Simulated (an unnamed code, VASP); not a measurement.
**HfB: VASP beside the unnamed code**

```xyz
2
Lattice="0.0000 2.4181 2.4181 2.4181 0.0000 2.4181 2.4181 2.4181 0.0000" Properties=species:S:1:pos:R:3 pbc="T T T"
Hf    2.4181    2.4181    2.4181
B     0.0000    0.0000    0.0000
```

Alike in both runs: functional PBE; k mesh 16 × 16 × 16; occupations fermi-dirac, width 0.15 eV; no spin polarisation.

The unnamed code relaxed the structure, and its values are those at the end. VASP's run is a single point on that final structure, the one shown.

|  | VASP | unnamed code |
| --- | --- | --- |
| version | VASP 6.6.1 | unnamed code |
| potentials or method | VASP PAW PBE potentials, release 64 (Hf_pv, B) | scalar-relativistic, plane waves, PAW |
| plane-wave cutoff (eV) | 520 | 420 |
| valence electrons in the cell | 13 | 29 |

|  | VASP | unnamed code | unnamed code less VASP |
| --- | --- | --- | --- |
| gap on the k mesh at the Fermi level (eV) | none | none | - |
| pressure (GPa) | 0.0 | 0.0 | -0.04 |

A gap of «none» marks a metal or a gap that the smearing closes. VASP's potentials hold 13 valence electrons a cell and the unnamed code's 29, so a difference there can come from the potentials and not from the codes.

Neither program's run includes spin-orbit coupling.

Run times:

- unnamed code: 19 s of wall time on 1 thread of an Arm Neoverse V1, started by `dft run input.yaml --threads 1 --pin off --max-ram 3072MiB --backend cpu --events-out ev --progress --plain --runs-dir out`.

Each run was timed once on a shared host, so it is rough. The unnamed code's time covers its whole relaxation, of 4 steps. The unnamed code was a development build. These times show the scale of the cost.
